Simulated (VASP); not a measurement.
Crystal: AlN.

```
Al N
1.0
     0.00000    2.18488    2.18488
     2.18488    0.00000    2.18488
     2.18488    2.18488    0.00000
Al N
1 1
Direct
  0.00000 0.00000 0.00000
  0.25000 0.25000 0.25000
```

Base run:

| Quantity | Value |
| --- | --- |
| Program | VASP 6.6.1 |
| Functional | LDA |
| Potentials or basis | VASP PAW LDA potentials, release 64 (Al, N) |
| Cutoff | 600 eV |
| k mesh | 6 × 6 × 6 |
| Occupations | gaussian, width 0.01 eV |
| Spin | no spin polarisation |

Its results: band gap on the k mesh 3.22 eV (least direct gap 4.22 eV); pressure -3.4 GPa.

Task: The run is repeated on the same cell with these changes: functional from LDA to HSE06; potentials or basis from VASP PAW LDA potentials, release 64 (Al, N) to VASP PAW PBE potentials, release 64 (Al, N); cutoff from 600 eV to 520 eV. What comes out?

Result: Band gap on the k mesh 4.55 eV (least direct gap 5.54 eV); pressure -0.8 GPa.

Caveats: the structure was generated, so it needn't be the stable form of AlN; the cell stands under tension (at least some runs); the PAW data sets were made with another functional, which shifts forces and pressure a little (at least some runs).

A k mesh can miss the band edges.

Wall times with 2 atoms in the input: LDA single point, 4.3 s on one MPI rank of Intel Xeon (Emerald Rapids); HSE06 single point, 5.2 min on one MPI rank of Intel Xeon 8481C. Launch command: `mpirun -np 1 vasp_std > vasp.out`. This isn't a like-for-like benchmark. The hosts were shared with other jobs, which can slow a run.
